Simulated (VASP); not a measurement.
PtSe2:

```
Pt Se
1.0
     3.72400    0.00000    0.00000
    -1.86200    3.22508    0.00000
     0.00000    0.00000    5.06200
Pt Se
1 2
Direct
  0.00000 0.00000 0.00000
  0.66667 0.33333 0.75000
  0.33333 0.66667 0.25000
```

| Item | Value |
| --- | --- |
| Program | VASP 6.6.1 |
| Task | relaxation of cell and atoms |
| Functional | r2SCAN |
| Potentials or basis | VASP PAW PBE potentials, release 64 (Pt, Se) |
| Cutoff | 600 eV |
| k mesh | 8 × 8 × 5 |
| Occupations | fermi-dirac, width 0.05 eV |
| Spin | no spin polarisation |
| Hubbard terms | Pt d U = 6.0 eV |

At the start: pressure 1.2 GPa; volume 20.27 Å³/atom.

Task: How do energy, volume and symmetry change on relaxing?

Result: Over 12 steps the energy falls by 20.2 meV/atom and the volume is 23.14 Å³/atom (+14.2 %); space group P-3m1 (No. 164, to 0.1 Å) before and after.

The path:
| step | energy change (eV) | largest force (eV/Å) | pressure (GPa) | volume (Å³) |
| --- | --- | --- | --- | --- |
| 1 | 0.0000 | 0.1120 | 1.20 | 60.80 |
| 2 | -0.0043 | 0.2190 | -1.39 | 62.14 |
| 3 | -0.0056 | 0.1111 | -0.55 | 61.69 |
| 4 | -0.0131 | 0.1628 | -0.17 | 61.80 |
| 5 | -0.0176 | 0.2420 | 0.47 | 61.94 |
| 6 | -0.0254 | 0.2363 | 0.31 | 62.66 |
| 7 | -0.0437 | 0.1990 | 0.06 | 64.79 |
| 8 | -0.0583 | 0.0484 | 0.43 | 68.97 |
| 9 | -0.0465 | 0.2431 | -2.45 | 71.02 |
| 10 | -0.0597 | 0.0986 | -0.31 | 69.46 |
| 11 | -0.0570 | 0.1861 | 0.58 | 69.30 |
| 12 | -0.0606 | 0.0047 | -0.03 | 69.41 |

Final structure:
```cif
data_structure
_symmetry_space_group_name_H-M 'P 1'
_symmetry_Int_Tables_number 1
_cell_length_a 3.6623
_cell_length_b 3.6623
_cell_length_c 5.9755
_cell_angle_alpha 90.000
_cell_angle_beta 90.000
_cell_angle_gamma 120.000
_cell_volume 69.41
loop_
_atom_site_label
_atom_site_type_symbol
_atom_site_fract_x
_atom_site_fract_y
_atom_site_fract_z
_atom_site_occupancy
Pt1 Pt 0.00000 0.00000 0.00000 1
Se1 Se 0.66667 0.33333 0.77962 1
Se2 Se 0.33333 0.66667 0.22038 1
```

Caveat: a cell axis changed by over 15 % at a fixed basis, so the end point is rough; the PAW data sets were made with another functional, which shifts forces and pressure a little.

The r2SCAN+U cell relaxation behind this (3 atoms in its input) took 12 min (wall time) on one MPI rank of Intel Xeon 6975P-C (Granite Rapids). Launch command: `mpirun -np 1 vasp_std > vasp.out`. The host was shared with other jobs, which can slow a run.
